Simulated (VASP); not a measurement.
Here is a VASP 6.6.1 calculation.

File POSCAR:

```
B3H12N
1.0
    3.5765000000     -4.1324000000      0.0000000000
    3.5765000000      4.1324000000      0.0000000000
    0.0000000000      0.0000000000      8.3895000000
B H N
6 24 2
Direct
    0.1141299471      0.8858700529      0.7500000000
    0.8858700529      0.1141299471      0.2500000000
    0.2993047944      0.7006952056      0.6430388609
    0.7006952056      0.2993047944      0.1430388609
    0.7006952056      0.2993047944      0.3569611391
    0.2993047944      0.7006952056      0.8569611391
    0.2156431576      0.4979565425      0.5923503971
    0.7843568424      0.5020434575      0.0923503971
    0.4979565425      0.2156431576      0.4076496029
    0.5020434575      0.7843568424      0.9076496029
    0.7843568424      0.5020434575      0.4076496029
    0.2156431576      0.4979565425      0.9076496029
    0.5020434575      0.7843568424      0.5923503971
    0.4979565425      0.2156431576      0.0923503971
    0.1594252640      0.8405747360      0.5814494994
    0.8405747360      0.1594252640      0.0814494994
    0.8405747360      0.1594252640      0.4185505006
    0.1594252640      0.8405747360      0.9185505006
    0.8931824893      0.8219405883      0.7500000000
    0.1068175107      0.1780594117      0.2500000000
    0.8219405883      0.8931824893      0.2500000000
    0.1780594117      0.1068175107      0.7500000000
    0.8897898356      0.3453425036      0.7500000000
    0.1102101644      0.6546574964      0.2500000000
    0.3453425036      0.8897898356      0.2500000000
    0.6546574964      0.1102101644      0.7500000000
    0.6287990380      0.3712009620      0.6487772817
    0.3712009620      0.6287990380      0.1487772817
    0.3712009620      0.6287990380      0.3512227183
    0.6287990380      0.3712009620      0.8512227183
    0.6998354170      0.3001645830      0.7500000000
    0.3001645830      0.6998354170      0.2500000000
```

Contents of INCAR.step1:

```
ALGO     = Normal         # electronic algorithm
EDIFF    = 1E-4           # SCF threshold, eV
ENCUT    = 520            # plane-wave cutoff, eV
GGA      = PE             # functional
ISMEAR   = -1             # smearing method
LASPH    = T              # aspherical terms in the spheres
LCHARG   = F              # write CHGCAR
LREAL    = Auto         
LWAVE    = T              # write WAVECAR
NBANDS   = 48             # bands
NELM     = 100            # most SCF steps
PREC     = Accurate       # precision mode
SIGMA    = 0.05           # smearing width, eV
```

The input INCAR.step2:

```
ALGO     = Normal         # electronic algorithm
EDIFF    = 1E-8           # SCF threshold, eV
ENCUT    = 520            # plane-wave cutoff, eV
ISIF     = 2              # what is computed and relaxed
ISMEAR   = -1             # smearing method
ISTART   = 1            
LASPH    = T              # aspherical terms in the spheres
LCHARG   = F              # write CHGCAR
LEFG     = T            
LMIXTAU  = T            
LREAL    = Auto         
LWAVE    = F              # write WAVECAR
METAGGA  = R2SCAN         # meta-GGA
NBANDS   = 48             # bands
NELM     = 100            # most SCF steps
PREC     = Accurate       # precision mode
SIGMA    = 0.05           # smearing width, eV
```

The input KPOINTS:

```
k-points
0
Gamma
  6 6 4
```

Potentials or basis: VASP PAW PBE potentials, release 64 (B, H, N).

Run with:

```sh
$ cat potpaw_PBE.64/B/POTCAR potpaw_PBE.64/H/POTCAR potpaw_PBE.64/N/POTCAR > POTCAR
$ cp INCAR.step1 INCAR
$ mpirun -np 1 vasp_std > vasp.out
$ cp INCAR.step2 INCAR
$ mpirun -np 1 vasp_std > vasp.out
```

Predict the pressure.

-1.4 GPa.

Estimate the largest force.

0.276 eV/Å.

What does it give for the band gap on the k mesh?

5.89 eV, indirect (least direct gap 6.05 eV).

Electric field gradients, principal values (V/Å²):
```csv
atom,least,middle,greatest (by size)
1 B,-5.624,-19.950,25.573
2 B,-5.624,-19.950,25.573
3 B,-1.913,-9.332,11.244
4 B,-1.913,-9.332,11.244
5 B,-1.913,-9.332,11.244
6 B,-1.913,-9.332,11.244
7 H,-8.682,-9.671,18.353
8 H,-8.682,-9.671,18.353
9 H,-8.682,-9.671,18.353
10 H,-8.682,-9.671,18.353
11 H,-8.682,-9.671,18.353
12 H,-8.682,-9.671,18.353
13 H,-8.682,-9.671,18.353
14 H,-8.682,-9.671,18.353
15 H,-1.471,-10.979,12.451
16 H,-1.471,-10.979,12.451
17 H,-1.471,-10.979,12.451
18 H,-1.471,-10.979,12.451
19 H,-9.123,-9.428,18.551
20 H,-9.123,-9.428,18.551
21 H,-9.123,-9.428,18.551
22 H,-9.123,-9.428,18.551
23 H,-14.999,-15.109,30.109
24 H,-14.999,-15.109,30.109
25 H,-14.999,-15.109,30.109
26 H,-14.999,-15.109,30.109
27 H,-14.790,-15.061,29.851
28 H,-14.790,-15.061,29.851
29 H,-14.790,-15.061,29.851
30 H,-14.790,-15.061,29.851
31 N,-0.767,-1.660,2.427
32 N,-0.767,-1.660,2.427
```

Caveat: without QUAD_EFG the Cq values of the log hold for a quadrupole moment of 1 mb, not for the nuclei; the PAW data sets were made with another functional, which shifts forces and pressure a little. A k mesh can miss the band edges.

Cost: the VASP run behind this (32 atoms in its input) took 35 min (wall time) on one MPI rank of AMD EPYC 7R13 (Zen 3). The host was shared with other jobs.
